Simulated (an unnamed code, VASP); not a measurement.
One calculation of Co, two programs

The input INCAR:

```
SYSTEM = Co
PREC     = Accurate       ! precision mode
ENCUT    = 600            ! plane-wave cutoff, eV
EDIFF    = 1E-7           ! SCF threshold, eV
ISMEAR   = -1             ! smearing method
SIGMA    = 0.05           ! smearing width, eV
LREAL    = .FALSE.        ! projectors in reciprocal space
LASPH    = .TRUE.         ! aspherical terms in the spheres
NELM     = 150            ! most SCF steps
ALGO     = Normal         ! electronic algorithm
ISIF     = 3              ! what is computed and relaxed
LWAVE    = .FALSE.        ! write WAVECAR
LCHARG   = .FALSE.        ! write CHGCAR
ISPIN    = 2              ! spin polarisation
MAGMOM   = 2 2            ! initial moments
LORBIT   = 11             ! projections on sites
LMAXMIX  = 4              ! l up to which the mixer works
GGA      = CA             ! functional
IBRION   = 2              ! ionic algorithm
NSW      = 60             ! ionic steps
EDIFFG   = -0.01          ! ionic threshold
```

File KPOINTS:

```
Automatic mesh
0
G
  12 12 7
  0 0 0
```

The input POSCAR:

```
Co
1.0
    2.4719999032      0.0000000000      0.0000000000
   -1.2359999516      2.1408147143      0.0000000000
    0.0000000000      0.0000000000      4.0211440800
Co
2
Direct
    0.6666666667      0.3333333333      0.7500000000
    0.3333333333      0.6666666667      0.2500000000
```

Contents of input.yaml:

```yaml
crystal:
  lattice:
    - [2.4719999032, 0.0, 0.0]
    - [-1.2359999516, 2.1408147143, 0.0]
    - [0.0, 0.0, 4.02114408]
  atoms:
    - { symbol: Co, position: [0.6666666667, 0.3333333333, 0.75], spin: 2.0 }
    - { symbol: Co, position: [0.3333333333, 0.6666666667, 0.25], spin: 2.0 }
hamiltonian:
  xc: lda
  pseudopotentials: { kind: paw }
magnetization:
  spin_polarized: true
kpoints:
  mp_grid: { grid: [12, 12, 7] }
scf:
  occupations: { method: fermi_dirac, width: 0.05 }
output:
  forces: true
  stress: true
relax:
  f_tol: 0.01
  max_steps: 40
  cell: { stress_tol: 0.05 }
```

Alike in both runs: task relaxation of cell and atoms; functional LDA; k mesh 12 × 12 × 7; occupations fermi-dirac, width 0.05 eV; collinear spin.

|  | VASP | unnamed code |
| --- | --- | --- |
| version | VASP 6.6.1 | unnamed code |
| potentials or method | VASP PAW LDA potentials, release 64 (Co) | unnamed-code PAW |
| plane-wave cutoff (eV) | 600 | 420 |
| valence electrons in the cell | 18 | 34 |

The unnamed code gave:

| Item | Value |
| --- | --- |
| net moment per atom (μB) | 1.49 |
| size of the moment on the site where the two differ most (μB) | 1.54 |
| relaxed volume (Å³/atom) | 10.00 |
| relaxed length of the cell vector where the two differ most in proportion (Å) | 3.917 |

Task: What did VASP give for the same quantities?

Result: net moment per atom (μB): 1.48; size of the moment on the site where the two differ most (μB): 1.47; relaxed volume (Å³/atom): 9.96; relaxed length of the cell vector where the two differ most in proportion (Å): 3.912.

LDA's correlation is that of Perdew and Zunger in VASP and of Perdew and Wang (1992) in the unnamed code. Site moments also hang on the region over which each program counts them. VASP's potentials hold 18 valence electrons a cell and the unnamed code's 34, so a difference there can come from the potentials and not from the codes.

Noted on the unnamed code's run: the plane-wave basis is chosen anew once the cell has moved, so the energies of steps on either side of that aren't comparable.

Time and hardware:

|  | VASP | unnamed code |
| --- | --- | --- |
| wall time | not given | 18 s |
| run on | 1 core | 2 threads |
| processor | AMD EPYC 9R45 (Zen 5) | Arm Neoverse V1 |
| launch command | `mpirun -np 1 vasp_std > vasp.out` | `dft run input.yaml --threads 2 --pin off --max-ram 5120MiB --backend cpu --events-out ev --progress --plain --runs-dir out` |

Each time is that of a single run on a host shared with other jobs, which can slow it. The unnamed code's time covers its whole relaxation, of 8 steps. The unnamed code was a development build.
